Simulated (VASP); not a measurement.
Set up this calculation in VASP 6.6.1, as the native input.

| Property | Result |
| --- | --- |
| Task | single point |
| Functional | r2SCAN |
| Dispersion | rVV10 |
| Potentials or basis | VASP PAW PBE potentials, release 64 (Ca_sv, B) |
| Cutoff | 550 eV |
| k mesh | 11 × 11 × 7 |
| Occupations | fermi-dirac, width 0.05 eV |
| Spin | no spin polarisation |
| Dipole correction | no |
| Further INCAR settings | ALGO = Normal; EDIFF = 1e-06; NBANDS = 15 |

Crystal: CaB2.

```
CELL_PARAMETERS angstrom
3.21819 0.00000 0.00000
-1.60909 2.78703 0.00000
0.00000 0.00000 4.05467
ATOMIC_POSITIONS crystal
Ca 0.00000 0.00000 0.00000
B 0.33333 0.66667 0.50000
B 0.66667 0.33333 0.50000
```

These files were run (other wordings do the same):

POSCAR

```
CaB2
1.0
    3.2181876851      0.0000000000      0.0000000000
   -1.6090938426      2.7870322895      0.0000000000
    0.0000000000      0.0000000000      4.0546702096
Ca B
1 2
Direct
    0.0000000000      0.0000000000      0.0000000000
    0.3333333333      0.6666666667      0.5000000000
    0.6666666667      0.3333333333      0.5000000000
```

INCAR.step1

```
SYSTEM = CaB2
PREC     = Accurate       ! precision mode
ENCUT    = 550            ! plane-wave cutoff, eV
ISMEAR   = -1             ! smearing method
SIGMA    = 0.05           ! smearing width, eV
LREAL    = .False.        ! projectors in reciprocal space
LASPH    = .True.         ! aspherical terms in the spheres
NELM     = 120            ! most SCF steps
NBANDS   = 15             ! bands
GGA      = PE             ! functional
ALGO     = Normal         ! electronic algorithm
EDIFF    = 1E-5           ! SCF threshold, eV
LWAVE    = .True.         ! write WAVECAR
LCHARG   = .False.        ! write CHGCAR
GGA_COMPAT= .False.
```

INCAR.step2

```
SYSTEM = CaB2
PREC     = Accurate       ! precision mode
ENCUT    = 550            ! plane-wave cutoff, eV
EDIFF    = 1E-6           ! SCF threshold, eV
ISMEAR   = -1             ! smearing method
SIGMA    = 0.05           ! smearing width, eV
LREAL    = .False.        ! projectors in reciprocal space
LASPH    = .True.         ! aspherical terms in the spheres
NELM     = 120            ! most SCF steps
ALGO     = Normal         ! electronic algorithm
ISIF     = 2              ! what is computed and relaxed
LWAVE    = .False.        ! write WAVECAR
LCHARG   = .True.         ! write CHGCAR
METAGGA  = R2SCAN         ! meta-GGA
LMIXTAU  = .True.       
LUSE_VDW = .True.       
IVDW_NL  = 2            
BPARAM   = 11.95        
CPARAM   = 0.0093       
LELF     = .True.         ! ELF
LVHAR    = .True.       
NBANDS   = 15             ! bands
ISTART   = 1            
GGA_COMPAT= .False.
```

KPOINTS

```
Automatic mesh
0
Gamma
  11 11 7
  0 0 0
```

Potentials or basis: VASP PAW PBE potentials, release 64 (Ca_sv, B).

Launch:

```bash
$ cat potpaw_PBE.64/Ca_sv/POTCAR potpaw_PBE.64/B/POTCAR > POTCAR
$ cp INCAR.step1 INCAR
$ mpirun -np 1 vasp_std > vasp.out
$ cp INCAR.step2 INCAR
$ mpirun -np 1 vasp_std > vasp.out
```

Results of the run:

```
Pressure               : 0.6 GPa
Band gap on the k mesh : zero (bands 8 and 9 overlap by 1.57 eV)
```

Caveat: the PAW data sets were made with another functional, which shifts forces and pressure a little.

It took 5 min on 1 thread of Intel(R) Xeon(R) Processor (Emerald Rapids), with other jobs on the host, peak memory 0.3 GiB.
